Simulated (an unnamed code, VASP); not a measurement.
Given: the input of a run of the unnamed code on Sn.

File input.yaml:

```yaml
crystal:
  lattice:
    - [-2.0710327702, 2.0710327702, 1.59432959]
    - [2.0710327702, -2.0710327702, 1.59432959]
    - [2.0710327702, 2.0710327702, -1.59432959]
  atoms:
    - { symbol: Sn, position: [0.0, 0.0, 0.0] }
kpoints:
  mp_grid: { grid: [10, 10, 10] }
scf:
  occupations: { method: fermi_dirac, width: 0.05 }
hamiltonian:
  xc: pbesol
  pseudopotentials: { kind: all_electron, lapw: { basis_error: 0.001 } }
output:
  forces: true
  stress: true
  eigenvalues: true
```

Potentials or basis: all-electron LAPW, scalar-relativistic.

The run is started by

```bash
$ dft run input.yaml --threads 1 --pin off --max-ram 3072MiB --backend cpu --events-out ev --progress --plain --runs-dir out
```

Task: Set up the same calculation for VASP 6.6.1. Potentials there: VASP PAW PBE potentials, release 64 (Sn_d).

Result: As run (the cutoff follows the program's own potentials):

INCAR

```
SYSTEM = Sn
PREC = Accurate
ENCUT = 500
EDIFF = 1E-6
ISMEAR = -1
SIGMA = 0.05
LREAL = .FALSE.
LASPH = .TRUE.
NELM = 120
ALGO = Normal
ISIF = 2
LWAVE = .FALSE.
LCHARG = .FALSE.
GGA = PS
NBANDS = 13
GGA_COMPAT = .FALSE.
```

Contents of KPOINTS:

```
regular mesh
0
G
  10 10 10
  0 0 0
```

The input POSCAR:

```
Sn
1.0
   -2.0710327702      2.0710327702      1.5943295900
    2.0710327702     -2.0710327702      1.5943295900
    2.0710327702      2.0710327702     -1.5943295900
Sn
1
Direct
    0.0000000000      0.0000000000      0.0000000000
```

Potentials or basis: VASP PAW PBE potentials, release 64 (Sn_d).

Run with:

```bash
$ cat potpaw_PBE.64/Sn_d/POTCAR > POTCAR
$ mpirun -np 1 vasp_std > vasp.out
```

Both were run:

|  | VASP | unnamed code | unnamed code less VASP |
| --- | --- | --- | --- |
| gap on the k mesh at the Fermi level (eV) | none | none | - |
| pressure (GPa) | -1.4 | -1.3 | +0.07 |
| traceless stress, the component that is largest in VASP (GPa) | 2.02 | 2.03 | +0.003 |

VASP's potentials were made for PBE, not for PBEsol. A gap of «none» marks a metal or a gap that the smearing closes. The unnamed code ran all-electron here, and VASP with PAW potentials.

How long it took:

|  | unnamed code | VASP |
| --- | --- | --- |
| wall time | 5.7 s | not given |
| run on | 1 thread | 1 core |
| processor | Intel Xeon Platinum 8488C (Sapphire Rapids) | Intel Xeon 8259CL |
| launch command | `dft run input.yaml --threads 1 --pin off --max-ram 3072MiB --backend cpu --events-out ev --progress --plain --runs-dir out` | `mpirun -np 1 vasp_std > vasp.out` |

Each run was timed once on a shared host, so it is rough. A run may also have computed things that aren't shown. The unnamed code was a development build.
